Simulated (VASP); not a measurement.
Input of a VASP 6.6.1 run:

Contents of INCAR:

```
SYSTEM = Hf6TaO16
PREC = Accurate
ENCUT = 520
EDIFF = 1E-6
ISMEAR = -1
SIGMA = 0.01
LREAL = .FALSE.
LASPH = .TRUE.
NELM = 120
ALGO = Normal
ISIF = 2
LWAVE = .FALSE.
LCHARG = .FALSE.
GGA = PE
NBANDS = 100
NELECT = 170.0
GGA_COMPAT = .FALSE.
```

File KPOINTS:

```
regular mesh
0
G
  1 1 1
  0 0 0
```

The input POSCAR:

```
Hf6TaO16
1.0
    0.0000000000      5.0697034800      5.1017273300
    5.2943205200      0.0000000000      5.1017273300
    5.2943205200      5.0697034800      0.0000000000
Hf Ta O
6 1 16
Direct
    0.2386845411      0.0261522313      0.0073126863
    0.7819158796      0.9731367566      0.4847840419
    0.2319997359      0.0196571868      0.4933704982
    0.7135728567      0.5456696674      0.0118810115
    0.2438388238      0.4883894507      0.4771465384
    0.7606428750      1.0001674190      0.9607727925
    0.2842224652      0.4643510577      0.9935100542
    0.0187486213      0.3174480998      0.0846016046
    0.5314608107      0.8890249447      0.5158767744
    0.3509621872      0.4002386811      0.7349636508
    0.9127357732      0.9697981959      0.1559687420
    0.1659565978      0.3658924848      0.3259532367
    0.5792019442      0.9116548790      0.8370601761
    0.3405746240      0.6600182478      0.1043652051
    0.8683101758      0.1049264711      0.6195912428
    0.1581361300      0.8419169245      0.3920861879
    0.6078534702      0.3554271369      0.9379594222
    0.4022698454      0.0889124224      0.1336451268
    0.9068488450      0.6056465317      0.6785900335
    0.1649768873      0.1661727196      0.7203338646
    0.7284129776      0.6925926017      0.1652037828
    0.1267630213      0.7646266406      0.8369552749
    0.5780133456      0.3034549708      0.3556515164
```

Potentials or basis: VASP PAW PBE potentials, release 64 (Hf_pv, Ta_pv, O).

Run with:

```console
$ cat potpaw_PBE.64/Hf_pv/POTCAR potpaw_PBE.64/Ta_pv/POTCAR potpaw_PBE.64/O/POTCAR > POTCAR
$ mpirun -np 1 vasp_gam > vasp.out
```

**Question.** Predict the largest force.

**Answer.** 0.260 eV/Å.

Forces on the atoms (eV/Å):
```
Hf   0.031  0.019  0.016
Hf   0.007 -0.020 -0.039
Hf   0.060 -0.015  0.009
Hf   0.025 -0.017  0.014
Hf  -0.042  0.022 -0.019
Hf  -0.023  0.007 -0.047
Ta   0.053  0.024 -0.056
O   -0.072 -0.087 -0.067
O    0.070 -0.054  0.059
O   -0.173 -0.191 -0.035
O    0.028 -0.012  0.007
O    0.068  0.216 -0.073
O    0.000  0.034 -0.010
O    0.085  0.102  0.088
O   -0.072  0.074 -0.065
O    0.027 -0.024 -0.015
O   -0.059  0.158  0.078
O   -0.075  0.015 -0.069
O    0.049  0.013  0.051
O   -0.028  0.067  0.029
O   -0.070 -0.113  0.045
O    0.097 -0.205  0.116
O    0.011 -0.011 -0.016
```

Caveat: the k points lie up to 1.06 Å⁻¹ apart; the cell carries a net charge on a neutralising background, which shifts energy and pressure.

The PBE single point behind this (23 atoms in its input) took 60 s (wall time) on one MPI rank of AMD EPYC 7R43 (Zen 3). The host was shared with other jobs, which can slow a run.
